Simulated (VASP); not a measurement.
# GaAs (F-43m) in VASP: a series of runs

Aim: see how the results for GaAs move with the level of theory and the settings. Levels: LDA, r2SCAN. Tasks: single point.

All numbers are computed with VASP 6.6.1; they aren't measurements. Logs are shortened: lines on timing, memory, paths and dates and some standing lists are left out, and cuts for length are marked.

## 1. The cell of the first run

Symmetry: F-43m, No. 216, cubic system. The conventional cell has a = 5.750 Å, b = 5.750 Å, c = 5.750 Å, α = 90.00°, β = 90.00°, γ = 90.00°. Ga (site symmetry -43m) has 4 As at 2.49 Å within 3.3 Å. As (site symmetry -43m) has 4 Ga at 2.49 Å within 3.3 Å.

## 2. Single point, LDA

INCAR

```
SYSTEM = GaAs
PREC = Accurate
ENCUT = 500
EDIFF = 1E-6
ISMEAR = -1
SIGMA = 0.1
LREAL = .FALSE.
LASPH = .TRUE.
NELM = 120
ALGO = Normal
ISIF = 2
LWAVE = .FALSE.
LCHARG = .TRUE.
GGA = CA
LELF = .TRUE.
LVHAR = .TRUE.
NBANDS = 16
GGA_COMPAT = .FALSE.
```

KPOINTS

```
Automatic mesh
0
G
  7 7 7
  0 0 0
```

POSCAR

```
GaAs
1.0
    0.0000000000      2.8750910000      2.8750910000
    2.8750910000      0.0000000000      2.8750910000
    2.8750910000      2.8750910000      0.0000000000
Ga As
1 1
Direct
    0.0000000000      0.0000000000      0.0000000000
    0.2500000000      0.2500000000      0.2500000000
```

Potentials or basis: VASP PAW LDA potentials, release 64 (Ga_d, As).

Launch:

```bash
> cat potpaw_LDA.64/Ga_d/POTCAR potpaw_LDA.64/As/POTCAR > POTCAR
> mpirun -np 1 vasp_std > vasp.out
```

OUTCAR:

```text
SYSTEM = GaAs
   PREC = Accurate
   ENCUT = 500
   EDIFF = 1E-6
   ISMEAR = -1
   LREAL = .FALSE.
   LASPH = .TRUE.
   NELM = 120
   ISIF = 2
   GGA = CA

 ion  position               nearest neighbor table
   1  0.000  0.000  0.000-   2 2.49   2 2.49   2 2.49   2 2.49
   2  0.250  0.250  0.250-   1 2.49   1 2.49   1 2.49   1 2.49

  LATTYP: Found a face centered cubic cell.
 ALAT       =     5.7501820000

  Lattice vectors:

 A1 = (   0.0000000000,   2.8750910000,   2.8750910000)
 A2 = (   2.8750910000,   0.0000000000,   2.8750910000)
 A3 = (   2.8750910000,   2.8750910000,   0.0000000000)

Analysis of symmetry for initial positions (statically):
=====================================================================
 Subroutine PRICEL returns:
 Original cell was already a primitive cell.

 Routine SETGRP: Setting up the symmetry group for a
 face centered cubic supercell.

 Subroutine GETGRP returns: Found 24 space group operations
 (whereof 24 operations were pure point group operations)
 out of a pool of 48 trial point group operations.

The static configuration has the point symmetry T_d .

Analysis of symmetry for dynamics (positions and initial velocities):
=====================================================================
 Subroutine PRICEL returns:
 Original cell was already a primitive cell.

 Routine SETGRP: Setting up the symmetry group for a
 face centered cubic supercell.

 Subroutine GETGRP returns: Found 24 space group operations
 (whereof 24 operations were pure point group operations)
 out of a pool of 48 trial point group operations.

The dynamic configuration has the point symmetry T_d .

 Subroutine INISYM returns: Found 24 space group operations
 (whereof 24 operations are pure point group operations),
 and found     1 'primitive' translations

----------------------------------------------------------------------------------------

                                     Primitive cell

  volume of cell :      47.5319

  direct lattice vectors                    reciprocal lattice vectors
     0.000000000  2.875091000  2.875091000    -0.173907539  0.173907539  0.173907539
     2.875091000  0.000000000  2.875091000     0.173907539 -0.173907539  0.173907539
     2.875091000  2.875091000  0.000000000     0.173907539  0.173907539 -0.173907539

  length of vectors
     4.065992685  4.065992685  4.065992685     0.301216693  0.301216693  0.301216693

  position of ions in fractional coordinates (direct lattice)
     0.000000000  0.000000000  0.000000000
     0.250000000  0.250000000  0.250000000

  ion indices of the primitive-cell ions
   primitive index   ion index
                 1           1
                 2           2

----------------------------------------------------------------------------------------

 KPOINTS: Automatic mesh

Automatic generation of k-mesh.
 Grid dimensions read from file:
 generate k-points for:    7    7    7

 Generating k-lattice:

  Cartesian coordinates                     Fractional coordinates (reciprocal lattice)
    -0.024843934  0.024843934  0.024843934     0.142857143  0.000000000  0.000000000
     0.024843934 -0.024843934  0.024843934     0.000000000  0.142857143  0.000000000
     0.024843934  0.024843934 -0.024843934     0.000000000  0.000000000  0.142857143

  Length of vectors
     0.043030956  0.043030956  0.043030956

  Shift w.r.t. Gamma in fractional coordinates (k-lattice)
     0.000000000  0.000000000  0.000000000

 Subroutine IBZKPT returns following result:
 ===========================================

 Found     20 irreducible k-points:

 Following reciprocal coordinates:
            Coordinates               Weight
  0.000000  0.000000  0.000000      1.000000
  0.142857  0.000000  0.000000      8.000000
  0.285714  0.000000  0.000000      8.000000
  0.428571  0.000000  0.000000      8.000000
  0.142857  0.142857  0.000000      6.000000
  0.285714  0.142857  0.000000     24.000000
[... 12 lines left out ...]
 -0.428571  0.428571  0.142857     24.000000
 -0.285714  0.428571  0.142857     24.000000
   k-points           NKPTS =     20   k-points in BZ     NKDIM =     20   number of bands    NBANDS=     16
   number of dos      NEDOS =    301   number of ions     NIONS =      2
   total plane-waves  NPLWV =  27000
   dimension x,y,z NGX =    30 NGY =   30 NGZ =   30
   dimension x,y,z NGXF=    60 NGYF=   60 NGZF=   60
   ions per type =               1   1
   NGX,Y,Z   is equivalent  to a cutoff of  12.27, 12.27, 12.27 a.u.
   NGXF,Y,Z  is equivalent  to a cutoff of  24.53, 24.53, 24.53 a.u.
 SYSTEM =  GaAs
   PREC   = accura    normal or accurate (medium, high low for compatibility)
   ISTART =      0    job   : 0-new  1-cont  2-samecut
   ICHARG =      2    charge: 1-file 2-atom 10-const
   ISPIN  =      1    spin polarized calculation?
   LNONCOLLINEAR =      F non collinear calculations
   LSORBIT =      F    spin-orbit coupling
   LASPH  =      T    aspherical Exc in radial PAW
   ENCUT  =  500.0 eV  36.75 Ry    6.06 a.u.   7.41  7.41  7.41*2*pi/ulx,y,z
   NELM   =    120;   NELMIN=  2; NELMDL= -5     # of ELM steps
   EDIFF  = 0.1E-05   stopping-criterion for ELM
   LREAL  =      F    real-space projection
   EDIFFG = 0.1E-04   stopping-criterion for IOM
   NSW    =      0    number of steps for IOM
   IBRION =     -1    ionic relax: 0-MD 1-quasi-New 2-CG
   NFREE  =      0    steps in history (QN), initial steepest desc. (CG)
   ISIF   =      2    stress and relaxation
   ISYM   =      2    0-nonsym 1-usesym 2-fastsym
   POTIM  = 0.5000    time-step for ionic-motion
   TEBEG  =    0.0;   TEEND  =   0.0 temperature during run
   PSTRESS=    0.0 pullay stress
   NELECT =      18.0000    total number of electrons
   NUPDOWN=      -1.0000    fix difference up-down
   EMIN   =  10.00;   EMAX   =-10.00  energy-range for DOS
   EFERMI =   0.00;   METHOD = LEGACY
   ISMEAR =    -1;   SIGMA  =   0.10  broadening in eV -4-tet -1-fermi 0-gaus
   EFERMI_NEDOS =   21; number of points for ismear=-14 and -15
   IALGO  =     38    algorithm
   IMIX   =      4    mixing-type and parameters
     AMIX     =   0.40;   BMIX     =  1.00
     AMIX_MAG =   1.60;   BMIX_MAG =  1.00
  volume/ion in A,a.u.               =      23.77       160.38
  Fermi-wavevector in a.u.,A,eV,Ry     =   1.184415  2.238221 19.086797  1.402840
  Thomas-Fermi vector in A             =   2.320630
   LORBIT       =      0    0 simple, 1 ext, 2 COOP (PROOUT), +10 PAW based schemes
   GGA     = CA    functional components
   LHFCALC =     F    Hartree Fock is set to
   AEXX    =    0.0000 exact exchange contribution
   IVDW    =     0    specifies the selected vdW correction
   LEPSILON=     F    determine dielectric tensor
   LRPA    =     F    only Hartree local field effects (RPA)
 non-spin polarized calculation
  energy-cutoff  :      500.00
  volume of cell :       47.53
 maximum number of plane-waves:      1243
 NGX is ok and might be reduce to    30

 number of electron      17.9999988 magnetization

 Free energy of the ion-electron system (eV)
  ---------------------------------------------------
  ext. energy  EPLUGINS =         0.00000000
  ---------------------------------------------------
  free energy    TOTEN  =        -9.57980868 eV

  energy without entropy =       -9.57763717  energy(sigma->0) =       -9.57872293

 E-fermi :   3.4791     XC(G=0):  -9.6896

 val. band max:        3.3332957551   @ k =   0.0000   0.0000   0.0000
 cond. band min:       4.0971488589   @ k =   0.4286   0.0000   0.0000
 fundamental gap:      0.7638531038
 Fermi energy:         3.4790850779

 k-point     1 :       0.0000    0.0000    0.0000
  band No.  band energies     occupation
      1     -11.5131      2.00000
      2     -11.5131      2.00000
      3     -11.5131      2.00000
      4     -11.4466      2.00000
      5     -11.4466      2.00000
      6      -9.0800      2.00000
[... 8 lines left out ...]
     15      13.3707      0.00000
     16      13.3707      0.00000

 k-point     2 :       0.1429    0.0000    0.0000
  band No.  band energies     occupation
      1     -11.5259      2.00000
      2     -11.5094      2.00000
      3     -11.5094      2.00000
      4     -11.4467      2.00000
      5     -11.4467      2.00000
      6      -8.8607      2.00000
[... 8 lines left out ...]
     15      12.4019      0.00000
     16      12.4019      0.00000

 k-point     3 :       0.2857    0.0000    0.0000
  band No.  band energies     occupation
      1     -11.5525      2.00000
      2     -11.5021      2.00000
      3     -11.5021      2.00000
      4     -11.4459      2.00000
      5     -11.4459      2.00000
      6      -8.2662      2.00000
[... 8 lines left out ...]
     15      12.4346      0.00000
     16      12.4346      0.00000

 k-point     4 :       0.4286    0.0000    0.0000
  band No.  band energies     occupation
      1     -11.5722      2.00000
      2     -11.4976      2.00000
      3     -11.4976      2.00000
      4     -11.4438      2.00000
      5     -11.4438      2.00000
      6      -7.5950      2.00000
[... 8 lines left out ...]
     15      14.0958      0.00000
     16      14.0958      0.00000
[... 248 lines left out ...]
 k-point    18 :      -0.4286    0.2857    0.1429
  band No.  band energies     occupation
      1     -11.5830      2.00000
      2     -11.4918      2.00000
      3     -11.4845      2.00000
      4     -11.4521      2.00000
      5     -11.4430      2.00000
      6      -7.1824      2.00000
[... 8 lines left out ...]
     15      14.1026      0.00000
     16      15.4629      0.00000

 k-point    19 :      -0.4286    0.4286    0.1429
  band No.  band energies     occupation
      1     -11.5935      2.00000
      2     -11.4834      2.00000
      3     -11.4770      2.00000
      4     -11.4596      2.00000
      5     -11.4396      2.00000
      6      -6.9291      2.00000
[... 8 lines left out ...]
     15      14.8586      0.00000
     16      16.3366      0.00000

 k-point    20 :      -0.2857    0.4286    0.1429
  band No.  band energies     occupation
      1     -11.5906      2.00000
      2     -11.4880      2.00000
      3     -11.4776      2.00000
      4     -11.4553      2.00000
      5     -11.4429      2.00000
      6      -6.8173      2.00000
[... 8 lines left out ...]
     15      14.4386      0.00000
     16      16.4695      0.00000

------------------------ aborting loop because EDIFF is reached ----------------------------------------

  FORCE on cell =-STRESS in cart. coord.  units (eV):
  Direction    XX          YY          ZZ          XY          YZ          ZX
  --------------------------------------------------------------------------------------
  -------------------------------------------------------------------------------------
  Total       -1.3418974     -1.3418974     -1.3418974      0.0000000      0.0000000     -0.0000000
  in kB      -45.2319292    -45.2319292    -45.2319292      0.0000000      0.0000000     -0.0000000
  external PRESSURE =     -45.2319292 kB  Pullay stress =       0.0000000 kB

 VOLUME and BASIS-vectors are now :
 -----------------------------------------------------------------------------
  energy-cutoff  :      500.00
  volume of cell :       47.53
      direct lattice vectors                 reciprocal lattice vectors
     0.000000000  2.875091000  2.875091000    -0.173907539  0.173907539  0.173907539
     2.875091000  0.000000000  2.875091000     0.173907539 -0.173907539  0.173907539
     2.875091000  2.875091000  0.000000000     0.173907539  0.173907539 -0.173907539

 POSITION                                       TOTAL-FORCE (eV/Angst)
 -----------------------------------------------------------------------------------
      0.00000      0.00000      0.00000         0.000000     -0.000000     -0.000000
      1.43755      1.43755      1.43755        -0.000000      0.000000      0.000000
 -----------------------------------------------------------------------------------
    total drift:                                0.000000      0.000000      0.000000

  FREE ENERGIE OF THE ION-ELECTRON SYSTEM (eV)
  ---------------------------------------------------
  free  energy   TOTEN  =        -9.5798086791 eV

  energy  without entropy=       -9.5776371709  energy(sigma->0) =       -9.57872293
```

Wall time 17 s (1 thread of Intel Xeon (Emerald Rapids), shared host); peak memory 0.15 GiB.

What came out:

| Item | Value |
| --- | --- |
| Free energy | -9.5798 eV |
| Pressure | -4.5 GPa |
| Band gap on the k mesh | zero (filled and empty bands touch) |

Levels at points of the mesh, in eV from the Fermi level:
```tsv
k point	band 5	band 6	band 7	band 8	band 9	band 10	band 11	band 12	band 13	band 14
(0.00, 0.00, 0.00)	-14.93	-12.56	-0.19	-0.15	-0.15	-0.15	3.51	3.51	3.51	7.03
```

Caveat: the cell stands under tension; semilocal functionals underestimate gaps, and a narrow one can read as zero.

## 3. Single point, r2SCAN

POSCAR is that of step 2.

INCAR.step1

```
PREC     = Accurate       # precision mode
ENCUT    = 550            # plane-wave cutoff, eV
ISMEAR   = -1             # smearing method
SIGMA    = 0.1            # smearing width, eV
LREAL    = False          # projectors in reciprocal space
LASPH    = True           # aspherical terms in the spheres
NELM     = 120            # most SCF steps
NBANDS   = 16             # bands
GGA      = PE             # functional
ALGO     = Normal         # electronic algorithm
EDIFF    = 1E-5           # SCF threshold, eV
LWAVE    = True           # write WAVECAR
LCHARG   = False          # write CHGCAR
GGA_COMPAT= False
```

INCAR.step2

```
PREC     = Accurate       # precision mode
ENCUT    = 550            # plane-wave cutoff, eV
EDIFF    = 1E-6           # SCF threshold, eV
ISMEAR   = -1             # smearing method
SIGMA    = 0.1            # smearing width, eV
LREAL    = False          # projectors in reciprocal space
LASPH    = True           # aspherical terms in the spheres
NELM     = 120            # most SCF steps
ALGO     = Normal         # electronic algorithm
ISIF     = 2              # what is computed and relaxed
LWAVE    = False          # write WAVECAR
LCHARG   = False          # write CHGCAR
METAGGA  = R2SCAN         # meta-GGA
LMIXTAU  = True         
NBANDS   = 16             # bands
ISTART   = 1            
GGA_COMPAT= False
```

KPOINTS

```
Automatic mesh
0
Gamma
  7 7 7
```

Potentials or basis: VASP PAW PBE potentials, release 64 (Ga_d, As).

Launch:

```bash
> cat potpaw_PBE.64/Ga_d/POTCAR potpaw_PBE.64/As/POTCAR > POTCAR
> cp INCAR.step1 INCAR
> mpirun -np 1 vasp_std > vasp.out
> cp INCAR.step2 INCAR
> mpirun -np 1 vasp_std > vasp.out
```

Run time: 98 s. Hardware: 1 thread of Intel Xeon 8481C, shared host; peak memory 0.19 GiB.

The run converged. Its results:

* Free energy: -27.0302 eV
* Pressure: -2.8 GPa
* Band gap on the k mesh: 0.59 eV

Levels at points of the mesh, in eV from the valence-band top:
```csv
k point,band 6,band 7,band 8,band 9,band 10,band 11,band 12,band 13
"(0.00, 0.00, 0.00)",-12.85,0.00,0.00,0.00,0.59,4.02,4.02,4.02
```

Caveat: semilocal functionals underestimate gaps, and a narrow one can read as zero; the PAW data sets were made with another functional, which shifts forces and pressure a little.

The gap in the log of VASP goes by the Fermi energy; the results here count the filled bands.